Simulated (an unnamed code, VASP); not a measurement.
# One calculation of Cu, two programs

Contents of INCAR:

```
SYSTEM = Cu
PREC = Accurate ; ENCUT = 600
EDIFF = 1E-7 ; ISMEAR = -1
SIGMA = 0.08 ; LREAL = .False.
LASPH = .True. ; NELM = 60
ALGO = Normal ; ISIF = 3
LWAVE = .False. ; LCHARG = .False.
GGA = PE ; IBRION = 2
NSW = 60 ; EDIFFG = -0.005
```

Contents of KPOINTS:

```
Automatic mesh
0
Gamma
  19 19 11
  0 0 0
```

Contents of POSCAR:

```
Cu
1.0
    2.5730649657      0.0000000000      0.0000000000
   -1.2865324828      2.2283396258      0.0000000000
    0.0000000000      0.0000000000      4.1683652444
Cu
2
Direct
    0.3333333333      0.6666666667      0.2500000000
    0.6666666667      0.3333333333      0.7500000000
```

Input for the unnamed code:

```yaml
crystal:
  lattice:
    - [2.5730649657, 0.0, 0.0]
    - [-1.2865324828, 2.2283396258, 0.0]
    - [0.0, 0.0, 4.1683652444]
  atoms:
    - { symbol: Cu, position: [0.3333333333, 0.6666666667, 0.25] }
    - { symbol: Cu, position: [0.6666666667, 0.3333333333, 0.75] }
kpoints:
  mp_grid: { grid: [19, 19, 11] }
scf:
  occupations: { method: fermi_dirac, width: 0.08 }
hamiltonian:
  xc: pbe
  pseudopotentials: { kind: paw }
output:
  forces: true
  stress: true
  write_density: true
  write_potential: true
  elf: true
  volumetric_format: npy
relax:
  f_tol: 0.005
  max_steps: 40
  cell: {}
```

Alike in both runs: task relaxation of cell and atoms; functional PBE; k mesh 19 × 19 × 11; occupations fermi-dirac, width 0.08 eV; no spin polarisation.

```csv
,VASP,unnamed code
version,VASP 6.6.1,unnamed code
potentials or method,"VASP PAW PBE potentials, release 64 (Cu)","PAW with the unnamed code's default frozen-core files, scalar-relativistic"
plane-wave cutoff (eV),600,420
valence electrons in the cell,22,38
```

The unnamed code gave:

```
relaxed volume (Å³/atom)                                                      : 11.97
relaxed length of the cell vector where the two differ most in proportion (Å) : 4.221
```

Estimate VASP's values.

relaxed volume (Å³/atom): 12.02; relaxed length of the cell vector where the two differ most in proportion (Å): 4.228.

VASP's potentials hold 22 valence electrons a cell and the unnamed code's 38, so a difference there can come from the potentials and not from the codes.

How long it took:

- unnamed code: 6.5 s of wall time on 2 threads of an AMD EPYC 9R45 (Zen 5), started by `dft run input.yaml --threads 2 --pin off --max-ram 4096MiB --backend cpu --events-out ev --progress --plain --runs-dir out`.

Each run was timed once on a host shared with other jobs, which can slow it. The unnamed code's time covers its whole relaxation, of 6 steps. The unnamed code was a development build.
